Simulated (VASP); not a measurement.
# InH2F3 (P-3m1) in VASP: notebook

InH2F3 is run at these levels: PBE; tasks: single point, relaxation of cell and atoms.

All numbers are computed with VASP 6.6.1; they aren't measurements. Logs are shortened: lines on timing, memory, paths and dates and some standing lists are left out, and cuts for length are marked.

### Step 1. The cell of the first run

It takes space group P-3m1 (No. 164, trigonal). The conventional cell has a = 3.303 Å, b = 3.303 Å, c = 8.432 Å, α = 90.00°, β = 90.00°, γ = 120.00°. In (site symmetry -3m) has 6 F at 2.28 Å within 3.0 Å. H (site symmetry 3m) has 3 F at 1.91 Å and 3 H at 1.91 Å within 2.5 Å. Within 3.0 Å of F (site symmetry 3m) lie 3 In at 2.28 Å and 1 H at 2.96 Å. Within 2.5 Å of F (site symmetry -3m) lie 6 H at 1.91 Å.

The cell was built from a structure type or drawn by symmetry, and may not be a known phase.

### Step 2. Single point, PBE

The input, INCAR:

```
SYSTEM = InH2F3
PREC = Accurate
ENCUT = 600
EDIFF = 1E-6
ISMEAR = 0
SIGMA = 0.15
LREAL = .FALSE.
LASPH = .TRUE.
NELM = 120
ALGO = Normal
ISIF = 2
LWAVE = .FALSE.
LCHARG = .FALSE.
GGA = PE
NBANDS = 27
GGA_COMPAT = .FALSE.
```

The input, KPOINTS:

```
Automatic mesh
0
G
  4 4 2
  0 0 0
```

The input, POSCAR:

```
InH2F3
1.0
    3.3027060771      0.0000000000      0.0000000000
   -1.6513530386      2.8602273640      0.0000000000
    0.0000000000      0.0000000000      8.4322241730
In H F
1 2 3
Direct
    0.0000000000      0.0000000000      0.0000000000
    0.3333333333      0.6666666667      0.4998437385
    0.6666666667      0.3333333333      0.5001562615
    0.3333333333      0.6666666667      0.1485143371
    0.6666666667      0.3333333333      0.8514856629
    0.0000000000      0.0000000000      0.5000000000
```

Potentials or basis: VASP PAW PBE potentials, release 64 (In_d, H, F).

Run with:

```bash
$ cat potpaw_PBE.64/In_d/POTCAR potpaw_PBE.64/H/POTCAR potpaw_PBE.64/F/POTCAR > POTCAR
$ mpirun -np 1 vasp_std > vasp.out
```

OUTCAR:

```text
SYSTEM = InH2F3
   PREC = Accurate
   ENCUT = 600
   EDIFF = 1E-6
   ISMEAR = 0
   LREAL = .FALSE.
   LASPH = .TRUE.
   NELM = 120
   ISIF = 2
   GGA = PE

 ion  position               nearest neighbor table
   1  0.000  0.000  0.000-   5 2.28   4 2.28   5 2.28   4 2.28   5 2.28   4 2.28
   2  0.333  0.667  0.500-
   3  0.667  0.333  0.500-
   4  0.333  0.667  0.149-   1 2.28   1 2.28   1 2.28
   5  0.667  0.333  0.851-   1 2.28   1 2.28   1 2.28
   6  0.000  0.000  0.500-

  LATTYP: Found a hexagonal cell.
 ALAT       =     3.3027060771
 C/A-ratio  =     2.5531258235

  Lattice vectors:

 A1 = (   3.3027060771,   0.0000000000,   0.0000000000)
 A2 = (  -1.6513530386,   2.8602273640,   0.0000000000)
 A3 = (   0.0000000000,   0.0000000000,   8.4322241730)

Analysis of symmetry for initial positions (statically):
=====================================================================
 Subroutine PRICEL returns:
 Original cell was already a primitive cell.

 Routine SETGRP: Setting up the symmetry group for a
 hexagonal supercell.

 Subroutine GETGRP returns: Found 12 space group operations
 (whereof 12 operations were pure point group operations)
 out of a pool of 24 trial point group operations.

The static configuration has the point symmetry D_3d.

Analysis of symmetry for dynamics (positions and initial velocities):
=====================================================================
 Subroutine PRICEL returns:
 Original cell was already a primitive cell.

 Routine SETGRP: Setting up the symmetry group for a
 hexagonal supercell.

 Subroutine GETGRP returns: Found 12 space group operations
 (whereof 12 operations were pure point group operations)
 out of a pool of 24 trial point group operations.

The dynamic configuration has the point symmetry D_3d.

 Subroutine INISYM returns: Found 12 space group operations
 (whereof 12 operations are pure point group operations),
 and found     1 'primitive' translations

----------------------------------------------------------------------------------------

                                     Primitive cell

  volume of cell :      79.6549

  direct lattice vectors                    reciprocal lattice vectors
     3.302706077  0.000000000  0.000000000     0.302782015  0.174811278  0.000000000
    -1.651353039  2.860227364  0.000000000     0.000000000  0.349622555  0.000000000
     0.000000000  0.000000000  8.432224173     0.000000000  0.000000000  0.118592673

  length of vectors
     3.302706077  3.302706077  8.432224173     0.349622555  0.349622555  0.118592673

  position of ions in fractional coordinates (direct lattice)
     0.000000000  0.000000000  0.000000000
     0.333333333  0.666666667  0.499843738
     0.666666667  0.333333333  0.500156262
     0.333333333  0.666666667  0.148514337
     0.666666667  0.333333333  0.851485663
     0.000000000  0.000000000  0.500000000

  ion indices of the primitive-cell ions
   primitive index   ion index
                 1           1
                 2           2
                 3           3
                 4           4
                 5           5
                 6           6

----------------------------------------------------------------------------------------

 KPOINTS: Automatic mesh

Automatic generation of k-mesh.
 Grid dimensions read from file:
 generate k-points for:    4    4    2

 Generating k-lattice:

  Cartesian coordinates                     Fractional coordinates (reciprocal lattice)
     0.075695504  0.043702819  0.000000000     0.250000000  0.000000000  0.000000000
     0.000000000  0.087405639  0.000000000     0.000000000  0.250000000  0.000000000
     0.000000000  0.000000000  0.059296336     0.000000000  0.000000000  0.500000000

  Length of vectors
     0.087405639  0.087405639  0.059296336

  Shift w.r.t. Gamma in fractional coordinates (k-lattice)
     0.000000000  0.000000000  0.000000000

 Subroutine IBZKPT returns following result:
 ===========================================

 Found      8 irreducible k-points:

 Following reciprocal coordinates:
            Coordinates               Weight
  0.000000  0.000000  0.000000      1.000000
  0.250000  0.000000  0.000000      6.000000
  0.500000  0.000000  0.000000      3.000000
  0.250000  0.250000  0.000000      6.000000
  0.000000  0.000000  0.500000      1.000000
  0.250000  0.000000  0.500000      6.000000
  0.500000  0.000000  0.500000      3.000000
  0.250000  0.250000  0.500000      6.000000
   k-points           NKPTS =      8   k-points in BZ     NKDIM =      8   number of bands    NBANDS=     27
   number of dos      NEDOS =    301   number of ions     NIONS =      6
   total plane-waves  NPLWV =  54880
   dimension x,y,z NGX =    28 NGY =   28 NGZ =   70
   dimension x,y,z NGXF=    56 NGYF=   56 NGZF=  140
   ions per type =               1   2   3
   NGX,Y,Z   is equivalent  to a cutoff of  14.09, 14.09, 13.80 a.u.
   NGXF,Y,Z  is equivalent  to a cutoff of  28.19, 28.19, 27.60 a.u.
 SYSTEM =  InH2F3
   PREC   = accura    normal or accurate (medium, high low for compatibility)
   ISTART =      0    job   : 0-new  1-cont  2-samecut
   ICHARG =      2    charge: 1-file 2-atom 10-const
   ISPIN  =      1    spin polarized calculation?
   LNONCOLLINEAR =      F non collinear calculations
   LSORBIT =      F    spin-orbit coupling
   LASPH  =      T    aspherical Exc in radial PAW
   ENCUT  =  600.0 eV  44.10 Ry    6.64 a.u.   6.60  6.60 16.84*2*pi/ulx,y,z
   NELM   =    120;   NELMIN=  2; NELMDL= -5     # of ELM steps
   EDIFF  = 0.1E-05   stopping-criterion for ELM
   LREAL  =      F    real-space projection
   EDIFFG = 0.1E-04   stopping-criterion for IOM
   NSW    =      0    number of steps for IOM
   IBRION =     -1    ionic relax: 0-MD 1-quasi-New 2-CG
   NFREE  =      0    steps in history (QN), initial steepest desc. (CG)
   ISIF   =      2    stress and relaxation
   ISYM   =      2    0-nonsym 1-usesym 2-fastsym
   POTIM  = 0.5000    time-step for ionic-motion
   TEBEG  =    0.0;   TEEND  =   0.0 temperature during run
   PSTRESS=    0.0 pullay stress
   NELECT =      36.0000    total number of electrons
   NUPDOWN=      -1.0000    fix difference up-down
   EMIN   =  10.00;   EMAX   =-10.00  energy-range for DOS
   EFERMI =   0.00;   METHOD = LEGACY
   ISMEAR =     0;   SIGMA  =   0.15  broadening in eV -4-tet -1-fermi 0-gaus
   EFERMI_NEDOS =   21; number of points for ismear=-14 and -15
   IALGO  =     38    algorithm
   IMIX   =      4    mixing-type and parameters
     AMIX     =   0.40;   BMIX     =  1.00
     AMIX_MAG =   1.60;   BMIX_MAG =  1.00
  volume/ion in A,a.u.               =      13.28        89.59
  Fermi-wavevector in a.u.,A,eV,Ry     =   1.256333  2.374125 21.475065  1.578373
  Thomas-Fermi vector in A             =   2.390046
   LORBIT       =      0    0 simple, 1 ext, 2 COOP (PROOUT), +10 PAW based schemes
   GGA     = PE    functional components
   LHFCALC =     F    Hartree Fock is set to
   AEXX    =    0.0000 exact exchange contribution
   IVDW    =     0    specifies the selected vdW correction
   LEPSILON=     F    determine dielectric tensor
   LRPA    =     F    only Hartree local field effects (RPA)
 non-spin polarized calculation
 Gauss-broadening in eV      SIGMA  =   0.15
  energy-cutoff  :      600.00
  volume of cell :       79.65
 maximum number of plane-waves:      2697
 NGX is ok and might be reduce to    28
   NGX = 13   NGY = 13   NGZ = 33

 number of electron      35.9999995 magnetization

 Free energy of the ion-electron system (eV)
  ---------------------------------------------------
  ext. energy  EPLUGINS =         0.00000000
  ---------------------------------------------------
  free energy    TOTEN  =       -18.58879117 eV

  energy without entropy =      -18.55999256  energy(sigma->0) =      -18.57439186

 E-fermi :   2.3443     XC(G=0):  -8.5858

 val. band max:        2.3409749723   @ k =   0.5000   0.0000   0.5000
 cond. band min:       2.3528918676   @ k =   0.5000   0.0000   0.0000
 fundamental gap:      0.0119168954
 Fermi energy:         2.3442902159

 k-point     1 :       0.0000    0.0000    0.0000
  band No.  band energies     occupation
      1     -23.0758      2.00000
      2     -22.7555      2.00000
      3     -20.9307      2.00000
      4     -13.7866      2.00000
      5     -13.7866      2.00000
      6     -13.7035      2.00000
[... 19 lines left out ...]
     26      15.8390      0.00000
     27      15.9879      0.00000

 k-point     2 :       0.2500    0.0000    0.0000
  band No.  band energies     occupation
      1     -22.9446      2.00000
      2     -22.7759      2.00000
      3     -20.8273      2.00000
      4     -13.7586      2.00000
      5     -13.6264      2.00000
      6     -13.5454      2.00000
[... 19 lines left out ...]
     26      12.2954      0.00000
     27      15.9748      0.00000

 k-point     3 :       0.5000    0.0000    0.0000
  band No.  band energies     occupation
      1     -22.8349      2.00000
      2     -22.7717      2.00000
      3     -20.7211      2.00000
      4     -13.8015      2.00000
      5     -13.5921      2.00000
      6     -13.4442      2.00000
[... 19 lines left out ...]
     26      12.3801      0.00000
     27      12.4494      0.00000

 k-point     4 :       0.2500    0.2500    0.0000
  band No.  band energies     occupation
      1     -22.8149      2.00000
      2     -22.7927      2.00000
      3     -20.7217      2.00000
      4     -13.6587      2.00000
      5     -13.5493      2.00000
      6     -13.5237      2.00000
[... 19 lines left out ...]
     26      13.0370      0.00000
     27      13.6555      0.00000

 k-point     5 :       0.0000    0.0000    0.5000
  band No.  band energies     occupation
      1     -23.0756      2.00000
      2     -22.7558      2.00000
      3     -20.9306      2.00000
      4     -13.7866      2.00000
      5     -13.7866      2.00000
      6     -13.7036      2.00000
[... 19 lines left out ...]
     26      14.1055      0.00000
     27      16.4583      0.00000

 k-point     6 :       0.2500    0.0000    0.5000
  band No.  band energies     occupation
      1     -22.9445      2.00000
      2     -22.7761      2.00000
      3     -20.8273      2.00000
      4     -13.7586      2.00000
      5     -13.6264      2.00000
      6     -13.5454      2.00000
[... 19 lines left out ...]
     26      12.6598      0.00000
     27      14.4586      0.00000

 k-point     7 :       0.5000    0.0000    0.5000
  band No.  band energies     occupation
      1     -22.8349      2.00000
      2     -22.7717      2.00000
      3     -20.7211      2.00000
      4     -13.8015      2.00000
      5     -13.5921      2.00000
      6     -13.4442      2.00000
[... 19 lines left out ...]
     26      11.7280      0.00000
     27      13.8130      0.00000

 k-point     8 :       0.2500    0.2500    0.5000
  band No.  band energies     occupation
      1     -22.8148      2.00000
      2     -22.7927      2.00000
      3     -20.7217      2.00000
      4     -13.6587      2.00000
      5     -13.5493      2.00000
      6     -13.5237      2.00000
[... 19 lines left out ...]
     26      13.5112      0.00000
     27      13.5909      0.00000

------------------------ aborting loop because EDIFF is reached ----------------------------------------

  FORCE on cell =-STRESS in cart. coord.  units (eV):
  Direction    XX          YY          ZZ          XY          YZ          ZX
  --------------------------------------------------------------------------------------
  -------------------------------------------------------------------------------------
  Total       -0.1431567     -0.1431567      0.2024962      0.0000000      0.0000000     -0.0000000
  in kB       -2.8794507     -2.8794507      4.0730038      0.0000000      0.0000000     -0.0000000
  external PRESSURE =      -0.5619658 kB  Pullay stress =       0.0000000 kB

 VOLUME and BASIS-vectors are now :
 -----------------------------------------------------------------------------
  energy-cutoff  :      600.00
  volume of cell :       79.65
      direct lattice vectors                 reciprocal lattice vectors
     3.302706077  0.000000000  0.000000000     0.302782015  0.174811278  0.000000000
    -1.651353039  2.860227364  0.000000000     0.000000000  0.349622555  0.000000000
     0.000000000  0.000000000  8.432224173     0.000000000  0.000000000  0.118592673

 POSITION                                       TOTAL-FORCE (eV/Angst)
 -----------------------------------------------------------------------------------
      0.00000      0.00000      0.00000         0.000000      0.000000     -0.000000
     -0.00000      1.90682      4.21479        -0.000000      0.000000     -0.011413
      1.65135      0.95341      4.21743         0.000000      0.000000      0.011413
     -0.00000      1.90682      1.25231         0.000000      0.000000      0.026958
      1.65135      0.95341      7.17992        -0.000000     -0.000000     -0.026958
      0.00000      0.00000      4.21611         0.000000      0.000000     -0.000000
 -----------------------------------------------------------------------------------
    total drift:                               -0.000000      0.000000     -0.000000

  FREE ENERGIE OF THE ION-ELECTRON SYSTEM (eV)
  ---------------------------------------------------
  free  energy   TOTEN  =       -18.5887911653 eV

  energy  without entropy=      -18.5599925638  energy(sigma->0) =      -18.57439186
```

It took 43 s on 1 thread of Intel Xeon Platinum 8259CL at 2.50GHz (Skylake/Cascade Lake), shared host; peak memory 0.23 GiB.

Results:

| Quantity | Value |
| --- | --- |
| Free energy | -18.5888 eV |
| Pressure | -0.1 GPa |
| Largest force | 0.027 eV/Å |
| Band gap on the k mesh | zero (bands 18 and 19 overlap by 2.72 eV) |

Forces in eV/Å, atoms in the order of the input:
```
In   0.000  0.000  0.000
H    0.000  0.000 -0.011
H    0.000  0.000  0.011
F    0.000  0.000  0.027
F    0.000  0.000 -0.027
F    0.000  0.000  0.000
```

Stress tensor (GPa, compression positive):
```
-0.29  0.00  0.00
 0.00 -0.29  0.00
 0.00  0.00  0.41
```

Caveat: the k points lie up to 0.55 Å⁻¹ apart, too coarse for converged energies and pressures of a metal; spin-orbit coupling is left out, which moves the levels of the heavy elements.

### Step 3. Relaxation of cell and atoms, PBE

This run uses another cell than the first one, of 14.90 Å³/atom.

The input, INCAR:

```
SYSTEM = InH2F3
  ALGO = Normal
  EDIFF = 1E-7
  EDIFFG = -0.08
  ENCUT = 600
  GGA = PE
  GGA_COMPAT = .FALSE.
  IBRION = 2
  ISIF = 3
  ISMEAR = 0
  LASPH = .TRUE.
  LCHARG = .FALSE.
  LREAL = .FALSE.
  LWAVE = .FALSE.
  NELM = 120
  NELMIN = 4
  NSW = 36
  PREC = Accurate
  SIGMA = 0.15
```

The input, KPOINTS:

```
k-points
0
G
  3 3 2
  0 0 0
```

The input, POSCAR:

```
InH2F3
1.0
    4.3903676600      0.0000000000      0.0000000000
   -2.1951838300      3.8021699300      0.0000000000
    0.0000000000      0.0000000000      5.3547873600
In H F
1 2 3
Direct
    0.0000000000      0.0000000000      0.5000000000
    0.6666666700      0.3333333300      0.7700452800
    0.3333333300      0.6666666700      0.2299547200
    0.5000000000      0.0000000000      0.0000000000
    0.5000000000      0.5000000000      0.0000000000
    0.0000000000      0.5000000000      0.0000000000
```

Potentials or basis: VASP PAW PBE potentials, release 64 (In_d, H, F).

Run with:

```bash
$ cat potpaw_PBE.64/In_d/POTCAR potpaw_PBE.64/H/POTCAR potpaw_PBE.64/F/POTCAR > POTCAR
$ mpirun -np 1 vasp_std > vasp.out
```

Wall time 8.1 min (1 thread of Intel Xeon Platinum 8259CL at 2.50GHz (Skylake/Cascade Lake), shared host); peak memory 0.25 GiB.

Results (log left out):

| Item | Value |
| --- | --- |
| Free energy | -22.2745 eV |
| Relaxed volume | 12.58 Å³/atom |
| Relaxed cell | a = 4.724 Å, b = 4.724 Å, c = 3.905 Å, α = 90.00°, β = 90.00°, γ = 120.00° |
| Space group after relaxing (to 0.1 Å) | P6/mmm (No. 191) |
| Pressure after relaxing | 0.2 GPa |
| Largest force after relaxing | 0.045 eV/Å |
| Band gap on the k mesh | 3.18 eV |

Forces in eV/Å, atoms in the order of the input:
```
In   0.000  0.000  0.000
H    0.000  0.000  0.045
H    0.000  0.000 -0.045
F    0.000  0.000  0.000
F    0.000  0.000  0.000
F    0.000  0.000  0.000
```

Stress tensor (GPa, compression positive):
```
0.09 0.00 0.00
0.00 0.09 0.00
0.00 0.00 0.48
```

Final structure:
```yaml
crystal:
  lattice:
    - [4.72369, 0.00000, 0.00000]
    - [-2.36185, 4.09084, 0.00000]
    - [0.00000, 0.00000, 3.90458]
  atoms:
    - { symbol: In, position: [0.00000, 0.00000, 0.50000] }
    - { symbol: H, position: [0.66667, 0.33333, 0.99822] }
    - { symbol: H, position: [0.33333, 0.66667, 0.00178] }
    - { symbol: F, position: [0.50000, 0.00000, 0.00000] }
    - { symbol: F, position: [0.50000, 0.50000, 0.00000] }
    - { symbol: F, position: [0.00000, 0.50000, 0.00000] }
```

Levels at points of the mesh, in eV from the valence-band top:
```csv
k point,band 15,band 16,band 17,band 18,band 19,band 20,band 21,band 22
"(0.00, 0.00, 0.00)",-2.47,-1.90,-1.90,-1.43,4.92,6.61,6.61,8.11
"(0.00, 0.00, 0.50)",-1.87,-1.87,-1.42,0.00,3.18,5.32,6.07,6.07
```

Caveat: the k points lie up to 0.80 Å⁻¹ apart in the final cell; the volume moved by over 15 % at a fixed basis, so the end points are rough; spin-orbit coupling is left out, which moves the levels of the heavy elements; an odd mesh through Γ misses points on the zone boundary, where band edges can lie; the relaxation stopped at a loose force limit of 0.08 eV/Å, so its end isn't a converged minimum.
